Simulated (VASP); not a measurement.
# LuAl3N4: relaxation of cell and atoms with PBE

LuAl3N4:

```
CELL_PARAMETERS angstrom
4.97619 0.00000 0.00000
0.00000 4.97619 0.00000
0.00000 0.00000 4.97619
ATOMIC_POSITIONS crystal
Lu 0.00000 0.00000 0.00000
Al 0.00000 0.00000 0.50000
Al 0.00000 0.50000 0.00000
Al 0.50000 0.00000 0.00000
N 0.74351 0.74351 0.25649
N 0.74351 0.25649 0.74351
N 0.25649 0.74351 0.74351
N 0.25649 0.25649 0.25649
```

The cell was generated, and may not be a known phase.

```
Program                : VASP 6.6.1
Task                   : relaxation of cell and atoms
Functional             : PBE
Potentials or basis    : VASP PAW PBE potentials, release 64 (Lu, Al, N)
Cutoff                 : 600 eV
k mesh                 : 3 × 3 × 3
Occupations            : gaussian, width 0.15 eV
Spin                   : no spin polarisation
Dipole correction      : no
Further INCAR settings : ALGO = Normal; EDIFF = 1e-07; IBRION = 2; EDIFFG = -0.08; NSW = 36; ISIF = 3
```

* Relaxed volume: 16.45 Å³/atom
* Relaxed cell: a = 5.086 Å, b = 5.086 Å, c = 5.086 Å, α = 90.00°, β = 90.00°, γ = 90.00°
* Space group after relaxing (to 0.1 Å): P-43m (No. 215)
* Energy gained by relaxing: 202.8 meV/atom
* Ionic steps: 8
* Pressure after relaxing: -0.1 GPa
* Band gap on the k mesh: 1.15 eV (least direct gap 1.27 eV)

The path:
```tsv
step	energy change (eV)	largest force (eV/Å)	pressure (GPa)	volume (Å³)
1	0.0000	3.6059	-3.54	123.22
2	-1.2123	0.3322	10.72	117.26
3	-1.2547	0.4509	7.90	118.10
4	-1.6121	0.0629	1.34	129.19
5	-1.6199	0.1441	0.64	130.98
6	-1.6200	0.1579	0.51	131.29
7	-1.6203	0.1441	-0.45	131.87
8	-1.6221	0.0011	-0.12	131.59
```

Final structure:
```yaml
crystal:
  lattice:
    - [5.08633, 0.00000, 0.00000]
    - [0.00000, 5.08633, 0.00000]
    - [0.00000, 0.00000, 5.08633]
  atoms:
    - { symbol: Lu, position: [0.00000, 0.00000, 0.00000] }
    - { symbol: Al, position: [0.00000, 0.00000, 0.50000] }
    - { symbol: Al, position: [0.00000, 0.50000, 0.00000] }
    - { symbol: Al, position: [0.50000, 0.00000, 0.00000] }
    - { symbol: N, position: [0.76864, 0.76864, 0.23136] }
    - { symbol: N, position: [0.76864, 0.23136, 0.76864] }
    - { symbol: N, position: [0.23136, 0.76864, 0.76864] }
    - { symbol: N, position: [0.23136, 0.23136, 0.23136] }
```

Levels at points of the mesh, in eV from the valence-band top:
```tsv
k point	band 24	band 25	band 26	band 27	band 28	band 29	band 30	band 31
(0.00, 0.00, 0.00)	-1.45	-0.11	-0.11	-0.11	1.15	3.31	3.31	3.31
```

It took 4.9 min on 1 thread of Intel(R) Xeon(R) Processor (Emerald Rapids), on a shared host, peak memory 0.26 GiB.

Caveat: the k points lie up to 0.41 Å⁻¹ apart in the final cell; spin-orbit coupling is left out, which moves the levels of the heavy elements; an odd mesh through Γ misses points on the zone boundary, where band edges can lie.
